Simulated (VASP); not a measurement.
The system is RuS2.

```
CELL_PARAMETERS angstrom
4.56227 0.00000 0.00000
0.00000 4.56227 0.00000
0.00000 0.00000 4.56227
ATOMIC_POSITIONS crystal
Ru 0.00000 0.00000 0.00000
Ru 0.50000 0.50000 0.50000
S 0.25000 0.25000 0.25000
S 0.25000 0.75000 0.75000
S 0.75000 0.75000 0.25000
S 0.75000 0.25000 0.75000
```

- Program: VASP 6.6.1
- Task: relaxation of cell and atoms
- Functional: PBE
- Potentials or basis: VASP PAW PBE potentials, release 64 (Ru_pv, S)
- Cutoff: 600 eV
- k mesh: 4 × 4 × 4
- Occupations: gaussian, width 0.1 eV
- Spin: no spin polarisation

At the start: pressure 58.9 GPa; volume 15.83 Å³/atom.

**Question.** Where does the relaxation end?

**Answer.** Over 5 steps the energy falls by 772.6 meV/atom and the volume is 21.36 Å³/atom (+35.0 %); space group Pn-3m (No. 224, to 0.1 Å) before and after.

The path:
| step | energy change (eV) | largest force (eV/Å) | pressure (GPa) | volume (Å³) |
| --- | --- | --- | --- | --- |
| 1 | 0.0000 | 0.0000 | 58.93 | 94.96 |
| 2 | 0.5749 | 0.0000 | -15.21 | 199.53 |
| 3 | -4.6011 | 0.0000 | -2.76 | 132.08 |
| 4 | -4.6309 | 0.0000 | -1.03 | 129.57 |
| 5 | -4.6354 | 0.0000 | 0.02 | 128.17 |

Final structure:
```cif
data_structure
_symmetry_space_group_name_H-M 'P 1'
_symmetry_Int_Tables_number 1
_cell_length_a 5.0419
_cell_length_b 5.0419
_cell_length_c 5.0419
_cell_angle_alpha 90.000
_cell_angle_beta 90.000
_cell_angle_gamma 90.000
_cell_volume 128.17
loop_
_atom_site_label
_atom_site_type_symbol
_atom_site_fract_x
_atom_site_fract_y
_atom_site_fract_z
_atom_site_occupancy
Ru1 Ru 0.00000 0.00000 0.00000 1
Ru2 Ru 0.50000 0.50000 0.50000 1
S1 S 0.25000 0.25000 0.25000 1
S2 S 0.25000 0.75000 0.75000 1
S3 S 0.75000 0.75000 0.25000 1
S4 S 0.75000 0.25000 0.75000 1
```

Caveat: the volume moved by over 15 % at a fixed basis, so the end points are rough.

The PBE cell relaxation behind this (6 atoms in its input) took 2 min of wall time on one MPI rank of Intel Xeon Platinum 8259CL (Skylake/Cascade Lake). Launch command: `mpirun -np 1 vasp_std > vasp.out`. The host was shared with other jobs.
